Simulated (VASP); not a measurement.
Here is a VASP 6.6.1 calculation.

File INCAR:

```
PREC     = Accurate       # precision mode
ENCUT    = 600            # plane-wave cutoff, eV
EDIFF    = 1E-6           # SCF threshold, eV
ISMEAR   = 0              # smearing method
SIGMA    = 0.27211386245988 # smearing width, eV
LREAL    = False          # projectors in reciprocal space
LASPH    = True           # aspherical terms in the spheres
NELM     = 120            # most SCF steps
ALGO     = Normal         # electronic algorithm
ISIF     = 2              # what is computed and relaxed
LWAVE    = False          # write WAVECAR
LCHARG   = False          # write CHGCAR
GGA      = RE             # functional
NBANDS   = 13             # bands
GGA_COMPAT= False
```

The input KPOINTS:

```
Automatic mesh
0
Gamma
  10 10 10
```

File POSCAR:

```
O
1.0
    0.0000000000      2.1708564400      2.1708564400
    2.1708564400      0.0000000000      2.1708564400
    2.1708564400      2.1708564400      0.0000000000
O
2
Direct
    0.2500000000      0.2500000000      0.2500000000
    0.0000000000      0.0000000000      0.0000000000
```

Potentials or basis: VASP PAW PBE potentials, release 64 (O).

The run is started by

```console
$ cat potpaw_PBE.64/O/POTCAR > POTCAR
$ mpirun -np 1 vasp_std > vasp.out
```

Task: Estimate the band gap on the k mesh.

Result: Zero (bands 6 and 7 overlap by 1.13 eV).

Task: Predict the pressure.

Result: 8.7 GPa.

Caveat: the cell stands under pressure; so wide a smearing shifts energies and pressures; the PAW data sets were made with another functional, which shifts forces and pressure a little.

Run time: the revPBE single point behind this (2 atoms in its input) needed 16 s of wall time on one MPI rank of Intel Xeon Platinum 8259CL (Skylake/Cascade Lake). The host was shared, so the time is rough.
